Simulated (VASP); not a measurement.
# Ge (C2/c) in VASP: single point with PBEsol

Aim: the single point of Ge with PBEsol.

Everything below comes from runs of VASP 6.6.1. Logs are shortened: lines on timing, memory, paths and dates and some standing lists are left out, and cuts for length are marked.

### 1 The cell of the first run

The structure is monoclinic, space group C2/c (No. 15). The conventional cell has a = 2.804 Å, b = 7.215 Å, c = 3.885 Å, α = 90.00°, β = 110.96°, γ = 90.00°. Ge (site symmetry 2) has 10 Ge at 2.65 to 3.32 Å within 3.5 Å.

### 2 Single point, PBEsol

File INCAR:

```
  ALGO = Normal
  EDIFF = 1E-7
  ENCUT = 520
  GGA = PS
  ISIF = 2
  ISMEAR = -1
  ISYM = 0
  LASPH = True
  LCHARG = True
  LELF = True
  LREAL = False
  LVHAR = True
  LWAVE = False
  NBANDS = 21
  NELM = 60
  PREC = Accurate
  SIGMA = 0.1
```

File KPOINTS:

```
k-points
0
Gamma
  12 12 9
```

File POSCAR:

```
Ge
1.0
   -2.5493483532      2.5527456511      1.4019379241
    2.5527456511     -2.5493483532      1.4019379241
    2.5638447900      2.5638447900     -1.3957157667
Ge
2
Direct
    0.9999377294      0.0000622706      1.0000000000
    0.7500622706      0.2499377294      0.5000000000
```

Potentials or basis: VASP PAW PBE potentials, release 64 (Ge_d).

Command:

```console
$ cat potpaw_PBE.64/Ge_d/POTCAR > POTCAR
$ mpirun -np 1 vasp_std > vasp.out
```

OUTCAR:

```text
EDIFF = 1E-7
   ENCUT = 520
   GGA = PS
   ISIF = 2
   ISMEAR = -1
   ISYM = 0
   LASPH = True
   LREAL = False
   NELM = 60
   PREC = Accurate

 ion  position               nearest neighbor table
   1  1.000  0.000  0.000-   2 2.65   2 2.65   2 2.65   2 2.65
   2  0.750  0.250  0.500-   1 2.65   1 2.65   1 2.65   1 2.65

IMPORTANT INFORMATION: All symmetrisations will be switched off!
NOSYMM: (Re-)initialisation of all symmetry stuff for point group C_1.

----------------------------------------------------------------------------------------

                                     Primitive cell

  volume of cell :      36.7016

  direct lattice vectors                    reciprocal lattice vectors
    -2.549348353  2.552745651  1.401937924    -0.000985939  0.195012018  0.356414082
     2.552745651 -2.549348353  1.401937924     0.195012018 -0.000985939  0.356414082
     2.563844790  2.563844790 -1.395715767     0.194891056  0.194891056 -0.000472277

  length of vectors
     3.870544836  3.870544836  3.885179882     0.406277808  0.406277808  0.275617979

  position of ions in fractional coordinates (direct lattice)
     0.999937729  0.000062271  1.000000000
     0.750062271  0.249937729  0.500000000

  ion indices of the primitive-cell ions
   primitive index   ion index
                 1           1
                 2           2

----------------------------------------------------------------------------------------

 KPOINTS: k-points

Automatic generation of k-mesh.
 Grid dimensions read from file:
 generate k-points for:   12   12    9

 Generating k-lattice:

  Cartesian coordinates                     Fractional coordinates (reciprocal lattice)
    -0.000082162  0.016251002  0.029701173     0.083333333  0.000000000 -0.000000000
     0.016251002 -0.000082162  0.029701173     0.000000000  0.083333333 -0.000000000
     0.021654562  0.021654562 -0.000052475    -0.000000000 -0.000000000  0.111111111

  Length of vectors
     0.033856484  0.033856484  0.030624220

  Shift w.r.t. Gamma in fractional coordinates (k-lattice)
     0.000000000  0.000000000  0.000000000

 Subroutine IBZKPT returns following result:
 ===========================================

 Found    650 irreducible k-points:

 Following reciprocal coordinates:
            Coordinates               Weight
  0.000000  0.000000  0.000000      1.000000
  0.083333  0.000000  0.000000      2.000000
 -0.000000 -0.083333 -0.000000      2.000000
  0.166667  0.000000  0.000000      2.000000
 -0.000000 -0.166667  0.000000      2.000000
  0.250000  0.000000  0.000000      2.000000
[... 16 lines left out ...]
  0.500000  0.083333  0.000000      2.000000
 -0.083333  0.500000  0.000000      2.000000
 [... further k-points ...]
   k-points           NKPTS =    650   k-points in BZ     NKDIM =    650   number of bands    NBANDS=     21
   number of dos      NEDOS =    301   number of ions     NIONS =      2
   total plane-waves  NPLWV =  27000
   dimension x,y,z NGX =    30 NGY =   30 NGZ =   30
   dimension x,y,z NGXF=    60 NGYF=   60 NGZF=   60
   ions per type =               2
   NGX,Y,Z   is equivalent  to a cutoff of  12.89, 12.89, 12.84 a.u.
   NGXF,Y,Z  is equivalent  to a cutoff of  25.77, 25.77, 25.67 a.u.
 SYSTEM =  unknown system
   PREC   = accura    normal or accurate (medium, high low for compatibility)
   ISTART =      0    job   : 0-new  1-cont  2-samecut
   ICHARG =      2    charge: 1-file 2-atom 10-const
   ISPIN  =      1    spin polarized calculation?
   LNONCOLLINEAR =      F non collinear calculations
   LSORBIT =      F    spin-orbit coupling
   LASPH  =      T    aspherical Exc in radial PAW
   ENCUT  =  520.0 eV  38.22 Ry    6.18 a.u.   7.20  7.20  7.22*2*pi/ulx,y,z
   NELM   =     60;   NELMIN=  2; NELMDL= -5     # of ELM steps
   EDIFF  = 0.1E-06   stopping-criterion for ELM
   LREAL  =      F    real-space projection
   EDIFFG = 0.1E-05   stopping-criterion for IOM
   NSW    =      0    number of steps for IOM
   IBRION =     -1    ionic relax: 0-MD 1-quasi-New 2-CG
   NFREE  =      0    steps in history (QN), initial steepest desc. (CG)
   ISIF   =      2    stress and relaxation
   ISYM   =      0    0-nonsym 1-usesym 2-fastsym
   POTIM  = 0.5000    time-step for ionic-motion
   TEBEG  =    0.0;   TEEND  =   0.0 temperature during run
   PSTRESS=    0.0 pullay stress
   NELECT =      28.0000    total number of electrons
   NUPDOWN=      -1.0000    fix difference up-down
   EMIN   =  10.00;   EMAX   =-10.00  energy-range for DOS
   EFERMI =   0.00;   METHOD = LEGACY
   ISMEAR =    -1;   SIGMA  =   0.10  broadening in eV -4-tet -1-fermi 0-gaus
   EFERMI_NEDOS =   21; number of points for ismear=-14 and -15
   IALGO  =     38    algorithm
   IMIX   =      4    mixing-type and parameters
     AMIX     =   0.40;   BMIX     =  1.00
     AMIX_MAG =   1.60;   BMIX_MAG =  1.00
  volume/ion in A,a.u.               =      18.35       123.84
  Fermi-wavevector in a.u.,A,eV,Ry     =   1.495888  2.826818 30.445495  2.237681
  Thomas-Fermi vector in A             =   2.607975
   LORBIT       =      0    0 simple, 1 ext, 2 COOP (PROOUT), +10 PAW based schemes
   GGA     = PS    functional components
   LHFCALC =     F    Hartree Fock is set to
   AEXX    =    0.0000 exact exchange contribution
   IVDW    =     0    specifies the selected vdW correction
   LEPSILON=     F    determine dielectric tensor
   LRPA    =     F    only Hartree local field effects (RPA)
 non-spin polarized calculation
  energy-cutoff  :      520.00
  volume of cell :       36.70
 maximum number of plane-waves:      1004
 NGX is ok and might be reduce to    30

 number of electron      28.0000017 magnetization

 Free energy of the ion-electron system (eV)
  ---------------------------------------------------
  ext. energy  EPLUGINS =         0.00000000
  ---------------------------------------------------
  free energy    TOTEN  =        -9.55192793 eV

  energy without entropy =       -9.52796860  energy(sigma->0) =       -9.53994827

 E-fermi :   6.7679     XC(G=0): -11.5173

 val. band max:        6.7659219648   @ k =  -0.0833   0.1667  -0.4444
 cond. band min:       6.7710539939   @ k =  -0.3333  -0.0000   0.2222
 fundamental gap:      0.0051320290
 Fermi energy:         6.7679223519

 k-point     1 :       0.0000    0.0000    0.0000
  band No.  band energies     occupation
      1     -17.9213      2.00000
      2     -17.8689      2.00000
      3     -17.8432      2.00000
      4     -17.8356      2.00000
      5     -17.7337      2.00000
      6     -17.7326      2.00000
[... 13 lines left out ...]
     20      18.4865      0.00000
     21      19.4041      0.00000

 k-point     2 :       0.0833    0.0000    0.0000
  band No.  band energies     occupation
      1     -17.9185      2.00000
      2     -17.8600      2.00000
      3     -17.8394      2.00000
      4     -17.8248      2.00000
      5     -17.7405      2.00000
      6     -17.7391      2.00000
[... 13 lines left out ...]
     20      18.3391      0.00000
     21      18.9723      0.00000

 k-point     3 :      -0.0000   -0.0833   -0.0000
  band No.  band energies     occupation
      1     -17.9185      2.00000
      2     -17.8600      2.00000
      3     -17.8394      2.00000
      4     -17.8248      2.00000
      5     -17.7405      2.00000
      6     -17.7391      2.00000
[... 13 lines left out ...]
     20      18.3391      0.00000
     21      18.9723      0.00000

 k-point     4 :       0.1667    0.0000    0.0000
  band No.  band energies     occupation
      1     -17.9101      2.00000
      2     -17.8374      2.00000
      3     -17.8293      2.00000
      4     -17.8001      2.00000
      5     -17.7557      2.00000
      6     -17.7444      2.00000
[... 13 lines left out ...]
     20      16.8432      0.00000
     21      17.5990      0.00000

 k-point     5 :      -0.0000   -0.1667    0.0000
  band No.  band energies     occupation
      1     -17.9101      2.00000
      2     -17.8374      2.00000
      3     -17.8293      2.00000
      4     -17.8001      2.00000
      5     -17.7557      2.00000
      6     -17.7444      2.00000
[... 13 lines left out ...]
     20      16.8432      0.00000
     21      17.5990      0.00000

 k-point     6 :       0.2500    0.0000    0.0000
  band No.  band energies     occupation
      1     -17.8981      2.00000
      2     -17.8165      2.00000
      3     -17.8150      2.00000
      4     -17.7868      2.00000
      5     -17.7721      2.00000
      6     -17.7422      2.00000
[... 13 lines left out ...]
     20      15.6066      0.00000
     21      17.6738      0.00000

 k-point     7 :       0.0000   -0.2500   -0.0000
  band No.  band energies     occupation
      1     -17.8981      2.00000
      2     -17.8165      2.00000
      3     -17.8150      2.00000
      4     -17.7868      2.00000
      5     -17.7721      2.00000
      6     -17.7422      2.00000
[... 13 lines left out ...]
     20      15.6066      0.00000
     21      17.6738      0.00000
[... 291 lines left out ...]
      1     -17.8844      2.00000
      2     -17.8208      2.00000
      3     -17.8058      2.00000
      4     -17.7956      2.00000
      5     -17.7716      2.00000
      6     -17.7645      2.00000
[... 13 lines left out ...]
     20      16.1813      0.00000
     21      18.7791      0.00000

 k-point    21 :       0.4167    0.0833    0.0000
  band No.  band energies     occupation
      1     -17.8770      2.00000
      2     -17.8275      2.00000
      3     -17.8193      2.00000
      4     -17.7905      2.00000
      5     -17.7681      2.00000
      6     -17.7623      2.00000
[... 13 lines left out ...]
     20      18.3805      0.00000
     21      18.8090      0.00000

 k-point    22 :      -0.0833   -0.4167   -0.0000
  band No.  band energies     occupation
      1     -17.8770      2.00000
      2     -17.8275      2.00000
      3     -17.8193      2.00000
      4     -17.7905      2.00000
      5     -17.7681      2.00000
      6     -17.7623      2.00000
[... 13 lines left out ...]
     20      18.3805      0.00000
     21      18.8090      0.00000

 k-point    23 :       0.5000    0.0833    0.0000
  band No.  band energies     occupation
      1     -17.8735      2.00000
      2     -17.8278      2.00000
      3     -17.8183      2.00000
      4     -17.7917      2.00000
      5     -17.7655      2.00000
      6     -17.7609      2.00000
[... 13 lines left out ...]
     20      18.2538      0.00000
     21      19.0679      0.00000

 k-point    24 :      -0.0833    0.5000    0.0000
  band No.  band energies     occupation
      1     -17.8735      2.00000
      2     -17.8278      2.00000
      3     -17.8183      2.00000
      4     -17.7917      2.00000
      5     -17.7655      2.00000
      6     -17.7609      2.00000
[... 13 lines left out ...]
     20      18.2538      0.00000
     21      19.0679      0.00000

 [... further k-points ...]

------------------------ aborting loop because EDIFF is reached ----------------------------------------

  FORCE on cell =-STRESS in cart. coord.  units (eV):
  Direction    XX          YY          ZZ          XY          YZ          ZX
  --------------------------------------------------------------------------------------
  -------------------------------------------------------------------------------------
  Total       -0.0159086     -0.0159064     -0.0093855      0.0005928     -0.0002241     -0.0002253
  in kB       -0.6944752     -0.6943807     -0.4097140      0.0258790     -0.0097827     -0.0098367
  external PRESSURE =      -0.5995233 kB  Pullay stress =       0.0000000 kB

 VOLUME and BASIS-vectors are now :
 -----------------------------------------------------------------------------
  energy-cutoff  :      520.00
  volume of cell :       36.70
      direct lattice vectors                 reciprocal lattice vectors
    -2.549348353  2.552745651  1.401937924    -0.000985939  0.195012018  0.356414082
     2.552745651 -2.549348353  1.401937924     0.195012018 -0.000985939  0.356414082
     2.563844790  2.563844790 -1.395715767     0.194891056  0.194891056 -0.000472277

 POSITION                                       TOTAL-FORCE (eV/Angst)
 -----------------------------------------------------------------------------------
     -2.54903      2.55243      1.40194         0.000277     -0.000276     -0.000002
      0.00778      2.55946      0.70408        -0.000277      0.000276      0.000002
 -----------------------------------------------------------------------------------
    total drift:                                0.000002     -0.000002      0.000001

  FREE ENERGIE OF THE ION-ELECTRON SYSTEM (eV)
  ---------------------------------------------------
  free  energy   TOTEN  =        -9.5519279257 eV

  energy  without entropy=       -9.5279686048  energy(sigma->0) =       -9.53994827
```

Wall time 6.4 min (1 thread of Intel Xeon Platinum 8259CL at 2.50GHz (Skylake/Cascade Lake), shared host); peak memory 0.48 GiB.

Results:

```
Free energy            : -9.5519 eV
Pressure               : -0.1 GPa
Band gap on the k mesh : zero (bands 14 and 15 overlap by 5.53 eV)
```

Caveat: the PAW data sets were made with another functional, which shifts forces and pressure a little.
